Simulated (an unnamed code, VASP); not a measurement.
# One calculation of AlP, two programs

```
Al P
1.0
     0.00000    2.71685    2.71685
     2.71685    0.00000    2.71685
     2.71685    2.71685    0.00000
Al P
1 1
Direct
  0.00000 0.00000 0.00000
  0.25000 0.25000 0.25000
```

Alike in both runs: task single point; functional LDA; k mesh 10 × 10 × 10; occupations gaussian, width 0.02 eV; no spin polarisation.

|  | VASP | unnamed code |
| --- | --- | --- |
| version | VASP 6.6.1 | unnamed code |
| potentials or method | VASP PAW LDA potentials, release 64 (Al, P), cutoff 500 eV | scalar-relativistic, plane waves, PAW |
| valence electrons in the cell | 8 | 8 |

```csv
,VASP,unnamed code,unnamed code less VASP
gap on the k mesh at the Fermi level (eV),1.41,1.42,+0.005
least direct gap on the mesh (eV),3.24,3.23,-0.016
pressure (GPa),0.1,0.0,-0.05
```

LDA's correlation is that of Perdew and Zunger in VASP and of Perdew and Wang (1992) in the unnamed code.

Time and hardware:

|  | VASP | unnamed code |
| --- | --- | --- |
| wall time | not given | 1.5 s |
| run on | 1 core | 2 threads |
| processor | Intel Xeon 6975P-C | AMD EPYC 7R13 (Zen 3) |
| launch command | `mpirun -np 1 vasp_std > vasp.out` | `dft run input.yaml --threads 2 --pin off --max-ram 32768MiB --backend cpu --events-out ev --progress --plain --runs-dir out` |

Each time is that of a single run on a host shared with other jobs, which can slow it. A run may also have computed things that aren't shown. The unnamed code was a development build. These times show the scale of the cost.
